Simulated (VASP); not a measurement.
Runs of VASP 6.6.1 on SnPt. The structure is that of space group P6_3/mmc (No. 194), or close to it. The cells are those of the table. 

```csv
cell,gap on the mesh (eV),pressure (GPa)
"a = 3.996, b = 3.996, c = 5.301 Å, angles 90.0, 90.0, 120.0°, 4 atoms",none,16.4
"a = 4.067, b = 4.067, c = 5.395 Å, angles 90.0, 90.0, 120.0°, 4 atoms",none,5.6
"a = 4.234, b = 4.234, c = 5.616 Å, angles 90.0, 90.0, 120.0°, 4 atoms",none,(a)
"a = 4.032, b = 4.032, c = 5.348 Å, angles 90.0, 90.0, 120.0°, 4 atoms",none,10.6
```

Alike in all rows: task single point; level PBEsol; potentials or basis VASP PAW PBE potentials, release 64 (Sn_d, Pt); no spin polarisation; k mesh 7 × 7 × 4; cutoff (eV) 500; smearing fermi-dirac 0.05 eV.

Estimate the missing entries.

(a) -10.3.

Caveats: the PAW data sets were made with another functional, which shifts forces and pressure a little; spin-orbit coupling is left out, which moves the levels of the heavy elements; the cell stands under pressure (at least some runs); the cell stands under tension (at least some runs).

A k mesh can miss the band edges, and the runs leave out spin-orbit coupling on Pt, Sn.

A gap of «none» marks levels without a gap at the run's occupations.

Timing: 4 timed runs behind this (PBEsol single point; inputs of 4 atoms) needed 30 to 73 s of wall time each, on one MPI rank of Intel Xeon 8481C. Launch command: `mpirun -np 1 vasp_std > vasp.out`. The hosts were shared with other jobs.
